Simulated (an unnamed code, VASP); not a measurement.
# Two plane-wave programs on Ca3SiS

```xyz
5
Lattice="5.1143 0.0000 0.0000 0.0000 5.1143 0.0000 0.0000 0.0000 5.1143" Properties=species:S:1:pos:R:3 pbc="T T T"
Ca    0.0000    2.5571    2.5571
Ca    2.5571    0.0000    2.5571
Ca    2.5571    2.5571    0.0000
Si    2.5571    2.5571    2.5571
S     0.0000    0.0000    0.0000
```

Alike in both runs: task single point; functional PBE; k mesh 4 × 4 × 4; occupations gaussian, width 0.1 eV; no spin polarisation.

|  | VASP | unnamed code |
| --- | --- | --- |
| version | VASP 6.6.1 | unnamed code |
| potentials or method | VASP PAW PBE potentials, release 64 (Ca_sv, Si, S) | scalar-relativistic, plane waves, PAW |
| plane-wave cutoff (eV) | 520 | 420 |
| valence electrons in the cell | 40 | 40 |

The unnamed code gave:

* gap on the k mesh at the Fermi level (eV): none
* pressure (GPa): 10.2

Task: What did VASP give for the same quantities?

Result: gap on the k mesh at the Fermi level (eV): none; pressure (GPa): 10.3.

A gap of «none» marks a metal or a gap that the smearing closes. The functional is the same, so the differences come from potentials, cutoffs and numerics.

Time and hardware:

|  | VASP | unnamed code |
| --- | --- | --- |
| wall time | not given | 1.6 s |
| run on | 1 core | 1 thread |
| processor | Intel Xeon Platinum 8259CL (Skylake/Cascade Lake) | Intel Xeon Platinum 8375C (Ice Lake) |
| launch command | `mpirun -np 1 vasp_std > vasp.out` | `dft run input.yaml --threads 1 --pin off --max-ram 2560MiB --backend cpu --events-out ev --progress --plain --runs-dir out` |

Each run was timed once on a shared host, so it is rough. A run may also have computed things that aren't shown. The unnamed code was a development build. These times show the scale of the cost.
